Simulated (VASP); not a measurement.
Wanted: the native input for a VASP 6.6.1 run.

| Item | Value |
| --- | --- |
| Task | single point |
| Functional | PBEsol |
| Potentials or basis | VASP PAW PBE potentials, release 64 (Zr_sv) |
| Cutoff | 500 eV |
| k mesh | 8 × 8 × 5 |
| Occupations | gaussian, width 0.02 eV |
| Spin | no spin polarisation |
| Dipole correction | no |
| Further INCAR settings | ALGO = Normal; EDIFF = 1e-06; NBANDS = 19 |

The structure of Zr lies in POSCAR:

```
Zr
1.0
    3.1960223091      0.0000000000      0.0000000000
   -1.5980111546      2.7678365108      0.0000000000
    0.0000000000      0.0000000000      5.0897050820
Zr
2
Direct
    0.3333333333      0.6666666667      0.2500000000
    0.6666666667      0.3333333333      0.7500000000
```

The input as run:

INCAR

```
PREC = Accurate ; ENCUT = 500
EDIFF = 1E-6 ; ISMEAR = 0
SIGMA = 0.02 ; LREAL = F
LASPH = T ; NELM = 120
ALGO = Normal ; ISIF = 2
LWAVE = F ; LCHARG = F
GGA = PS ; NBANDS = 19
GGA_COMPAT = F
```

KPOINTS

```
regular mesh
0
Gamma
  8 8 5
```

Potentials or basis: VASP PAW PBE potentials, release 64 (Zr_sv).

Launch:

```bash
$ cat potpaw_PBE.64/Zr_sv/POTCAR > POTCAR
$ mpirun -np 1 vasp_std > vasp.out
```

It gave:

```yaml
Pressure: 0.1 GPa
Band_gap_on_the_k_mesh: zero (bands 12 and 13 overlap by 1.14 eV)
```

Caveat: the PAW data sets were made with another functional, which shifts forces and pressure a little.

It took 11 s on 1 thread of Intel Xeon 8481C, with other jobs on the host, peak memory 0.16 GiB.
